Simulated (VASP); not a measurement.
Set up this calculation in VASP 6.6.1, as the native input.

| Quantity | Value |
| --- | --- |
| Task | single point |
| Functional | HSE06 |
| Potentials or basis | VASP PAW PBE potentials, release 64 (Ga_d, P) |
| Cutoff | 520 eV |
| k mesh | 6 × 6 × 6 |
| Occupations | gaussian, width 0.01 eV |
| Spin | no spin polarisation |
| Dipole correction | no |
| Grid for exact exchange (PRECFOCK) | Normal |
| Further INCAR settings | ALGO = Normal; EDIFF = 1e-06; NBANDS = 16 |
| Share of exact exchange | 0.25 |
| Screening parameter | 0.2079 1/Å |

Crystal: GaP.

```
Ga P
1.0
     0.03634    2.76174    2.76174
     2.76174    0.03634    2.76174
     2.76174    2.76174    0.03634
Ga P
1 1
Cartesian
  0.0044 0.0044 0.0044
  1.3856 1.3856 1.3856
```

This cell differs from its parent crystal: strain along [111] +2.0%.

The input as run:

POSCAR

```
GaP
1.0
    0.0363386573      2.7617379519      2.7617379519
    2.7617379519      0.0363386573      2.7617379519
    2.7617379519      2.7617379519      0.0363386573
Ga P
1 1
Direct
    0.0007838506      0.0007838506      0.0007838506
    0.2492161494      0.2492161494      0.2492161494
```

INCAR.step1

```
SYSTEM = GaP
PREC = Accurate
ENCUT = 520
EDIFF = 1E-5
ISMEAR = 0
SIGMA = 0.01
LREAL = .FALSE.
LASPH = .TRUE.
NELM = 100
ALGO = Normal
ISIF = 2
LWAVE = .TRUE.
LCHARG = .FALSE.
GGA = PE
NBANDS = 16
```

INCAR.step2

```
SYSTEM = GaP
PREC = Accurate
ENCUT = 520
EDIFF = 1E-6
ISMEAR = 0
SIGMA = 0.01
LREAL = .FALSE.
LASPH = .TRUE.
NELM = 100
ALGO = Normal
ISIF = 2
LWAVE = .FALSE.
LCHARG = .FALSE.
GGA = PE
LHFCALC = .TRUE.
HFSCREEN = 0.2079
PRECFOCK = Normal
ISTART = 1
NBANDS = 16
```

KPOINTS

```
regular mesh
0
G
  6 6 6
  0 0 0
```

Potentials or basis: VASP PAW PBE potentials, release 64 (Ga_d, P).

Run with:

```sh
$ cat potpaw_PBE.64/Ga_d/POTCAR potpaw_PBE.64/P/POTCAR > POTCAR
$ cp INCAR.step1 INCAR
$ mpirun -np 1 vasp_std > vasp.out
$ cp INCAR.step2 INCAR
$ mpirun -np 1 vasp_std > vasp.out
```

Results of the run:

```yaml
Pressure: -1.1 GPa
Band_gap_on_the_k_mesh: 2.24 eV (least direct gap 2.54 eV)
```

Caveat: the cell differs from its parent crystal (strain along [111] +2.0%); the PAW data sets were made with another functional, which shifts forces and pressure a little.

Run time: 40 min on 1 thread of Intel(R) Xeon(R) 6975P-C (Granite Rapids), on a shared host, peak memory 0.31 GiB.
